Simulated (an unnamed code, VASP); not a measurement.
## Two plane-wave programs on Pd

Contents of INCAR:

```
SYSTEM = Pd
PREC     = Accurate       ! precision mode
ENCUT    = 520            ! plane-wave cutoff, eV
EDIFF    = 1E-7           ! SCF threshold, eV
ISMEAR   = -1             ! smearing method
SIGMA    = 0.1            ! smearing width, eV
LREAL    = .FALSE.        ! projectors in reciprocal space
LASPH    = .TRUE.         ! aspherical terms in the spheres
NELM     = 60             ! most SCF steps
ALGO     = Normal         ! electronic algorithm
ISIF     = 2              ! what is computed and relaxed
LWAVE    = .FALSE.        ! write WAVECAR
LCHARG   = .TRUE.         ! write CHGCAR
GGA      = CA             ! functional
LELF     = .TRUE.         ! ELF
LVHAR    = .TRUE.       
NBANDS   = 33             ! bands
```

File KPOINTS:

```
Automatic mesh
0
G
  13 10 1
  0 0 0
```

The input POSCAR:

```
Pd
1.0
    2.7166425919      0.0000000000      0.0000000000
    0.0000000000      3.8419127976      0.0000000000
    0.0000000000      0.0000000000     21.4333000000
Pd
5
Direct
    0.0000000000      0.0000000000      0.3776632539
    0.5000000000      0.5000000000      0.4346504698
    0.0000000000      0.0000000000      0.5000000003
    0.5000000000      0.5000000000      0.5653495298
    0.0000000000      0.0000000000      0.6223367462
```

Input for the unnamed code:

```yaml
crystal:
  lattice:
    - [2.7166425919, 0.0, 0.0]
    - [0.0, 3.8419127976, 0.0]
    - [0.0, 0.0, 21.4333]
  atoms:
    - { symbol: Pd, position: [0.0, 0.0, 0.3776632539] }
    - { symbol: Pd, position: [0.5, 0.5, 0.4346504698] }
    - { symbol: Pd, position: [0.0, 0.0, 0.5000000003] }
    - { symbol: Pd, position: [0.5, 0.5, 0.5653495298] }
    - { symbol: Pd, position: [0.0, 0.0, 0.6223367462] }
kpoints:
  mp_grid: { grid: [13, 10, 1] }
scf:
  occupations: { method: fermi_dirac, width: 0.1 }
hamiltonian:
  xc: lda
  pseudopotentials: { kind: paw }
output:
  forces: true
  stress: true
  eigenvalues: true
  core_levels:
    shells: { Pd: ["3d"] }
    counted_from: fermi_level
    add_spin: false
```

Alike in both runs: task single point; functional LDA; k mesh 13 × 10 × 1; occupations fermi-dirac, width 0.1 eV; no spin polarisation.

```csv
,VASP,unnamed code
version,VASP 6.6.1,unnamed code
potentials or method,"VASP PAW LDA potentials, release 64 (Pd)","PAW with the unnamed code's default frozen-core files, scalar-relativistic"
plane-wave cutoff (eV),520,420
valence electrons in the cell,50,90
```

|  | VASP | unnamed code | unnamed code less VASP |
| --- | --- | --- | --- |
| rms of the force components (eV/Å) | 0.004 | 0.000 | -0.0040 |

LDA's correlation is that of Perdew and Zunger in VASP and of Perdew and Wang (1992) in the unnamed code. Atom by atom the forces differ by 0.004 eV/Å (rms over components). VASP's potentials hold 50 valence electrons a cell and the unnamed code's 90, so a difference there can come from the potentials and not from the codes.

Cost of the runs:

- unnamed code: 108 s of wall time on 2 threads of an Arm Neoverse V2, started by `dft run input.yaml --threads 2 --pin off --max-ram 4096MiB --backend cpu --events-out ev --progress --plain --runs-dir out`.

Each time is that of a single run on a shared host, so it is rough. A time includes anything else that the run computed. The unnamed code was a development build.
